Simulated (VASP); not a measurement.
The system is Mg7Te.

```
CELL_PARAMETERS angstrom
3.30000 0.00000 0.00000
-1.65000 2.85788 0.00000
0.00000 0.00000 15.52000
ATOMIC_POSITIONS crystal
Mg 0.33333 0.66667 0.61500
Mg 0.00000 0.00000 0.50000
Mg 0.33333 0.66667 0.38500
Mg 0.00000 0.00000 0.73500
Mg 0.00000 0.00000 0.26500
Mg 0.33333 0.66667 0.86000
Mg 0.33333 0.66667 0.14000
Te 0.00000 0.00000 0.00000
```

```yaml
Program: VASP 6.6.1
Task: relaxation of cell and atoms
Functional: PBE
Potentials_or_basis: VASP PAW PBE potentials, release 64 (Mg, Te)
Cutoff: 600 eV
k_mesh: 6 × 6 × 1
Occupations: gaussian, width 0.2 eV
Spin: no spin polarisation
```

At the start: pressure 20.4 GPa; volume 18.30 Å³/atom.

Question: Where does the relaxation end?

Answer: Over 13 steps the energy falls by 423.7 meV/atom and the volume is 24.51 Å³/atom (+33.9 %); space group P-6m2 (No. 187, to 0.1 Å) before and after.

Step by step:
```tsv
step	energy change (eV)	largest force (eV/Å)	pressure (GPa)	volume (Å³)
1	0.0000	0.7845	20.43	146.37
2	-2.8513	0.6049	-0.03	201.49
3	-2.8525	0.6013	-0.36	203.51
4	-2.9287	0.5186	-0.38	202.89
5	-3.1225	0.3459	-0.35	200.82
6	-3.2830	0.3494	0.14	195.82
7	-2.3336	1.5567	5.48	182.73
8	-3.2770	0.4508	0.45	194.73
9	-3.3021	0.3593	-0.62	198.86
10	-3.3132	0.3972	-0.29	197.31
11	-3.3654	0.2473	-0.04	194.83
12	-3.3858	0.1402	0.36	192.05
13	-3.3900	0.0785	-0.45	196.05
```

Final structure:
```
Mg Te
1.0
     3.36026    0.00000    0.00000
    -1.68013    2.91007    0.00000
     0.00000    0.00000   20.04903
Mg Te
7 1
Cartesian
  0.0000 1.9400 12.5145
  -1.6801 2.9101 10.0245
  0.0000 1.9400 7.5345
  -1.6801 2.9101 15.0490
  -1.6801 2.9101 5.0000
  0.0000 1.9400 17.5544
  0.0000 1.9400 2.4946
  -1.6801 2.9101 0.0000
```

Caveat: the k points lie up to 0.36 Å⁻¹ apart in the final cell, too coarse for converged energies and pressures of a metal; the volume moved by over 15 % at a fixed basis, so the end points are rough; the relaxation stopped at a loose force limit of 0.08 eV/Å, so its end isn't a converged minimum.

Cost: the PBE cell relaxation behind this (8 atoms in its input) took 8.7 min (wall time) on one MPI rank of Intel Xeon 8481C. Command: `mpirun -np 1 vasp_std > vasp.out`. The host was shared with other jobs, which can slow a run.
